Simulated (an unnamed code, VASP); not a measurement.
# Ge in VASP and in the unnamed code

```
CELL_PARAMETERS angstrom
4.79477 0.00000 0.00000
-2.39738 4.15239 0.00000
0.00000 0.00000 2.70911
ATOMIC_POSITIONS crystal
Ge 0.00000 0.00000 0.00000
Ge 0.33333 0.66667 0.50000
Ge 0.66667 0.33333 0.50000
```

Alike in both runs: task single point; functional LDA; k mesh 9 × 9 × 13; occupations fermi-dirac, width 0.1 eV; no spin polarisation.

```csv
,VASP,unnamed code
version,VASP 6.6.1,unnamed code
potentials or method,"VASP PAW LDA potentials, release 64 (Ge_d), cutoff 520 eV","plane waves (420 eV) with PAW, scalar-relativistic"
valence electrons in the cell,42,42
```

The unnamed code gave:

* pressure (GPa): 0.0
* traceless stress, the component that is largest in VASP (GPa): 3.93

Q: What did VASP give for the same quantities?

A: Pressure (GPa): 0.1; traceless stress, the component that is largest in VASP (GPa): 3.95.

LDA's correlation is that of Perdew and Zunger in VASP and of Perdew and Wang (1992) in the unnamed code.

Run times:

- unnamed code: 4.4 s of wall time on 2 threads of an Arm Neoverse V1.

Each time is that of a single run on a shared host, so it is rough. A time includes anything else that the run computed. The unnamed code was a development build. These times show the scale of the cost.
